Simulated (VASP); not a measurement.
# LaAl3N2 in VASP: further runs

The runs below take LaAl3N2 through single point, with PBE.

All numbers are computed with VASP 6.6.1; they aren't measurements. Logs are shortened: lines on timing, memory, paths and dates and some standing lists are left out, and cuts for length are marked.

## (1) The cell of the first run

Symmetry: Cmmm, No. 65, orthorhombic system. The conventional cell has a = 5.476 Å, b = 11.927 Å, c = 2.835 Å, α = 90.00°, β = 90.00°, γ = 90.00°. Within 3.8 Å of La (site symmetry mmm) lie 2 La at 2.84 Å and 10 Al at 3.08 to 3.77 Å and 8 N at 3.57 Å. Al (site symmetry m2m) has 4 N at 2.01 Å within 2.7 Å. Al (site symmetry mmm) has 6 Al at 2.84 to 2.95 Å and 4 La at 3.08 Å and 4 N at 3.28 Å within 3.7 Å. Within 2.9 Å of N (site symmetry 2/m) lie 4 Al at 2.01 Å and 4 N at 2.74 to 2.84 Å.

The cell was generated, and may not be a known phase.

## (2) Single point, PBE

INCAR

```
SYSTEM = LaAl3N2
PREC = Accurate ; ENCUT = 600
EDIFF = 1E-6 ; ISMEAR = 0
SIGMA = 0.2 ; LREAL = .False.
LASPH = .True. ; NELM = 200
ALGO = Normal ; ISIF = 2
LWAVE = .False. ; LCHARG = .False.
GGA = PE ; NBANDS = 24
GGA_COMPAT = .False. ; LMAXMIX = 6
```

KPOINTS

```
regular mesh
0
Gamma
  4 4 4
  0 0 0
```

POSCAR

```
LaAl3N2
1.0
    2.7380428390     -5.9634892476      0.0000000000
    2.7380428390      5.9634892476      0.0000000000
    0.0000000000      0.0000000000      2.8352203563
La Al N
1 3 2
Direct
    0.5000000000      0.5000000000      0.0000000000
    0.2170968423      0.7829031577      0.0000000000
    0.7829031577      0.2170968423      0.0000000000
    0.0000000000      0.0000000000      0.5000000000
    0.0000000000      0.5000000000      0.5000000000
    0.5000000000      0.0000000000      0.5000000000
```

Potentials or basis: VASP PAW PBE potentials, release 64 (La, Al, N).

On the command line:

```bash
cat potpaw_PBE.64/La/POTCAR potpaw_PBE.64/Al/POTCAR potpaw_PBE.64/N/POTCAR > POTCAR
mpirun -np 1 vasp_std > vasp.out
```

OUTCAR:

```text
SYSTEM = LaAl3N2
   PREC = Accurate
   ENCUT = 600
   EDIFF = 1E-6
   ISMEAR = 0
   LREAL = .False.
   LASPH = .True.
   NELM = 200
   ISIF = 2
   GGA = PE

 ion  position               nearest neighbor table
   1  0.500  0.500  0.000-   4 3.08   4 3.08   4 3.08   4 3.08   2 3.37   3 3.37
   2  0.217  0.783  0.000-   5 2.01   6 2.01   5 2.01   6 2.01   3 2.85   3 2.85   4 2.95   4 2.95
                             1 3.37
   3  0.783  0.217  0.000-   5 2.01   6 2.01   5 2.01   6 2.01   2 2.85   2 2.85   4 2.95   4 2.95
                             1 3.37
   4  0.000  0.000  0.500-   2 2.95   3 2.95   2 2.95   3 2.95   1 3.08   1 3.08   1 3.08   1 3.08

   5  0.000  0.500  0.500-   2 2.01   3 2.01   2 2.01   3 2.01
   6  0.500  0.000  0.500-   2 2.01   3 2.01   2 2.01   3 2.01

  LATTYP: Found a base centered orthorhombic cell.
 ALAT       =     5.4760856780
 B/A-ratio  =     2.1780116668
 C/A-ratio  =     0.5177457993

  Lattice vectors:

 A1 = (   2.7380428390,  -5.9634892476,   0.0000000000)
 A2 = (   2.7380428390,   5.9634892476,   0.0000000000)
 A3 = (   0.0000000000,   0.0000000000,   2.8352203563)

Analysis of symmetry for initial positions (statically):
=====================================================================
 Subroutine PRICEL returns:
 Original cell was already a primitive cell.

 Routine SETGRP: Setting up the symmetry group for a
 base centered orthorhombic supercell.

 Subroutine GETGRP returns: Found  8 space group operations
 (whereof  8 operations were pure point group operations)
 out of a pool of  8 trial point group operations.

The static configuration has the point symmetry D_2h.

Analysis of symmetry for dynamics (positions and initial velocities):
=====================================================================
 Subroutine PRICEL returns:
 Original cell was already a primitive cell.

 Routine SETGRP: Setting up the symmetry group for a
 base centered orthorhombic supercell.

 Subroutine GETGRP returns: Found  8 space group operations
 (whereof  8 operations were pure point group operations)
 out of a pool of  8 trial point group operations.

The dynamic configuration has the point symmetry D_2h.

 Subroutine INISYM returns: Found  8 space group operations
 (whereof  8 operations are pure point group operations),
 and found     1 'primitive' translations

[... 100 lines left out ...]
   EDIFFG = 0.1E-04   stopping-criterion for IOM
   NSW    =      0    number of steps for IOM
   IBRION =     -1    ionic relax: 0-MD 1-quasi-New 2-CG
   NFREE  =      0    steps in history (QN), initial steepest desc. (CG)
   ISIF   =      2    stress and relaxation
   ISYM   =      2    0-nonsym 1-usesym 2-fastsym
   POTIM  = 0.5000    time-step for ionic-motion
   TEBEG  =    0.0;   TEEND  =   0.0 temperature during run
   PSTRESS=    0.0 pullay stress
   NELECT =      30.0000    total number of electrons
   NUPDOWN=      -1.0000    fix difference up-down
   EMIN   =  10.00;   EMAX   =-10.00  energy-range for DOS
   EFERMI =   0.00;   METHOD = LEGACY
   ISMEAR =     0;   SIGMA  =   0.20  broadening in eV -4-tet -1-fermi 0-gaus
   EFERMI_NEDOS =   21; number of points for ismear=-14 and -15
   IALGO  =     38    algorithm
   IMIX   =      4    mixing-type and parameters
     AMIX     =   0.40;   BMIX     =  1.00
     AMIX_MAG =   1.60;   BMIX_MAG =  1.00
  volume/ion in A,a.u.               =      15.43       104.14
  Fermi-wavevector in a.u.,A,eV,Ry     =   1.124422  2.124850 17.202190  1.264325
  Thomas-Fermi vector in A             =   2.261094
   LORBIT       =      0    0 simple, 1 ext, 2 COOP (PROOUT), +10 PAW based schemes
   GGA     = PE    functional components
   LHFCALC =     F    Hartree Fock is set to
   AEXX    =    0.0000 exact exchange contribution
   IVDW    =     0    specifies the selected vdW correction
   LEPSILON=     F    determine dielectric tensor
   LRPA    =     F    only Hartree local field effects (RPA)
 non-spin polarized calculation
 Gauss-broadening in eV      SIGMA  =   0.20
  energy-cutoff  :      600.00
  volume of cell :       92.59
 maximum number of plane-waves:      3111
 NGX is ok and might be reduce to    54

 number of electron      30.0000000 magnetization

 Free energy of the ion-electron system (eV)
  ---------------------------------------------------
  ext. energy  EPLUGINS =         0.00000000
  ---------------------------------------------------
  free energy    TOTEN  =       -34.24028033 eV

  energy without entropy =      -34.16765208  energy(sigma->0) =      -34.20396621

 E-fermi :   8.1857     XC(G=0): -10.4605

 val. band max:        8.1527698205   @ k =   0.5000   0.0000   0.5000
 cond. band min:       8.2177880454   @ k =   0.5000   0.0000   0.2500
 fundamental gap:      0.0650182249
 Fermi energy:         8.1857386329

 k-point     1 :       0.0000    0.0000    0.0000
  band No.  band energies     occupation
      1     -24.7082      2.00000
      2      -8.6103      2.00000
      3      -8.4655      2.00000
      4      -7.8751      2.00000
      5      -6.0508      2.00000
      6      -5.4563      2.00000
[... 556 lines left out ...]
     23      10.7906      0.00000
     24      10.9773      0.00000

------------------------ aborting loop because EDIFF is reached ----------------------------------------

  FORCE on cell =-STRESS in cart. coord.  units (eV):
  Direction    XX          YY          ZZ          XY          YZ          ZX
  --------------------------------------------------------------------------------------
  -------------------------------------------------------------------------------------
  Total       -0.1451309     -0.1750604     -0.4992594      0.0000000      0.0000000      0.0000000
  in kB       -2.5113833     -3.0292907     -8.6393162      0.0000000      0.0000000      0.0000000
  external PRESSURE =      -4.7266634 kB  Pullay stress =       0.0000000 kB

 VOLUME and BASIS-vectors are now :
 -----------------------------------------------------------------------------
  energy-cutoff  :      600.00
  volume of cell :       92.59
      direct lattice vectors                 reciprocal lattice vectors
     2.738042839 -5.963489248  0.000000000     0.182612190 -0.083843532  0.000000000
     2.738042839  5.963489248  0.000000000     0.182612190  0.083843532  0.000000000
     0.000000000  0.000000000  2.835220356     0.000000000  0.000000000  0.352706271

 POSITION                                       TOTAL-FORCE (eV/Angst)
 -----------------------------------------------------------------------------------
      2.73804      0.00000      0.00000        -0.000000      0.000000      0.000000
      2.73804      3.37418      0.00000        -0.000000      0.004697     -0.000000
      2.73804     -3.37418      0.00000        -0.000000     -0.004697      0.000000
      0.00000      0.00000      1.41761        -0.000000      0.000000      0.000000
      1.36902      2.98174      1.41761        -0.000000      0.000000      0.000000
      1.36902     -2.98174      1.41761         0.000000      0.000000      0.000000
 -----------------------------------------------------------------------------------
    total drift:                                0.000000      0.000000      0.000000

  FREE ENERGIE OF THE ION-ELECTRON SYSTEM (eV)
  ---------------------------------------------------
  free  energy   TOTEN  =       -34.2402803332 eV

  energy  without entropy=      -34.1676520821  energy(sigma->0) =      -34.20396621
```

stdout:

```text
POSCAR found type information on POSCAR LaAlN
 POSCAR found :  3 types and       6 ions
 scaLAPACK will be used
 LDA part: xc-table for (Slater+PW92), standard interpolation
 POSCAR, INCAR and KPOINTS ok, starting setup
 FFT: planning ... GRIDC
 FFT: planning ... GRID_SOFT
 FFT: planning ... GRID
 WAVECAR not read
 entering main loop
```

Run time: 68 s. Hardware: 1 thread of Intel Xeon 8481C, shared host; peak memory 0.29 GiB.

Results:

```
Free energy            : -34.2403 eV
Pressure               : -0.5 GPa
Largest force          : 0.005 eV/Å
Band gap on the k mesh : zero (bands 15 and 16 overlap by 1.18 eV)
```

Forces on the atoms (eV/Å):
```
La   0.000  0.000  0.000
Al   0.000  0.005  0.000
Al   0.000 -0.005  0.000
Al   0.000  0.000  0.000
N    0.000  0.000  0.000
N    0.000  0.000  0.000
```

Levels at points of the mesh, in eV from the Fermi level:
| k point | band 12 | band 13 | band 14 | band 15 | band 16 | band 17 | band 18 | band 19 |
| --- | --- | --- | --- | --- | --- | --- | --- | --- |
| (0.00, 0.00, 0.00) | -1.43 | -1.27 | -0.45 | 0.26 | 0.43 | 0.44 | 1.47 | 1.81 |
| (0.50, 0.00, 0.00) | -2.11 | -1.79 | -1.78 | -0.76 | -0.19 | 1.79 | 1.83 | 2.21 |
| (0.50, 0.50, 0.00) | -2.10 | -1.43 | -1.37 | -0.33 | 0.98 | 1.74 | 1.98 | 2.23 |
| (0.00, 0.00, 0.50) | -2.85 | -2.14 | -1.26 | -0.38 | -0.22 | 0.72 | 1.86 | 1.90 |
| (0.50, 0.00, 0.50) | -2.32 | -2.18 | -2.16 | -0.03 | 0.40 | 1.12 | 1.83 | 1.88 |
| (0.50, 0.50, 0.50) | -2.13 | -1.93 | -0.87 | -0.65 | -0.61 | 0.55 | 1.45 | 1.98 |

Caveat: the k points lie up to 0.55 Å⁻¹ apart, too coarse for converged energies and pressures of a metal; spin-orbit coupling is left out, which moves the levels of the heavy elements.

## (3) Single point, PBE

This run uses another cell than the first one, of 29.78 Å³/atom.

INCAR

```
PREC = Accurate
ENCUT = 600
EDIFF = 1E-6
ISMEAR = 0
SIGMA = 0.2
LREAL = False
LASPH = True
NELM = 200
ALGO = Normal
ISIF = 2
LWAVE = False
LCHARG = False
GGA = PE
NBANDS = 24
GGA_COMPAT = False
LMAXMIX = 6
```

KPOINTS

```
Automatic mesh
0
Gamma
  4 4 3
```

POSCAR

```
LaAl3N2
1.0
    2.9006435059     -5.7175196587      0.0438275142
    2.9006435059      5.7175196587      0.0438275142
   -0.1446155123      0.0000000000      5.3849472090
La Al N
1 3 2
Direct
    0.5000000000      0.5000000000      0.0000000000
    0.2212874748      0.7787125252      0.0000000000
    0.7787125252      0.2212874748      0.0000000000
    0.0000000000      0.0000000000      0.0000000000
    0.5505284408      0.4494715592      0.5000000000
    0.4494715592      0.5505284408      0.5000000000
```

Potentials or basis: VASP PAW PBE potentials, release 64 (La, Al, N).

On the command line:

```bash
cat potpaw_PBE.64/La/POTCAR potpaw_PBE.64/Al/POTCAR potpaw_PBE.64/N/POTCAR > POTCAR
mpirun -np 1 vasp_std > vasp.out
```

It took 5.3 min on 1 thread of Intel Xeon (Emerald Rapids), shared host; peak memory 0.42 GiB.

It converged, with:

```
Free energy            : -29.8995 eV
Pressure               : 0.4 GPa
Largest force          : 0.880 eV/Å
Band gap on the k mesh : zero (bands 15 and 16 overlap by 0.55 eV)
```

Forces in eV/Å, atoms in the order of the input:
```
La   0.000  0.000  0.000
Al   0.000  0.025  0.000
Al   0.000 -0.025  0.000
Al   0.000  0.000  0.000
N    0.000 -0.880  0.000
N    0.000  0.880  0.000
```

Stress tensor (GPa, compression positive):
```
-0.07  0.00  0.04
 0.00  0.99  0.00
 0.04  0.00  0.22
```

Levels at points of the mesh, in eV from the Fermi level:
```tsv
k point	band 13	band 14	band 15	band 16	band 17	band 18
(0.00, 0.00, 0.00)	-1.75	-0.56	-0.06	0.38	1.20	1.56
(0.50, 0.00, 0.00)	-1.67	-0.79	-0.74	-0.16	1.37	1.39
(0.50, 0.50, 0.00)	-1.20	-1.05	0.25	0.39	0.78	1.11
```

Caveat: the k points lie up to 0.39 Å⁻¹ apart, too coarse for converged energies and pressures of a metal; the standard files for N, O and F lose accuracy on very short bonds; spin-orbit coupling is left out, which moves the levels of the heavy elements.

The gap in the log of VASP goes by the Fermi energy; the results here count the filled bands.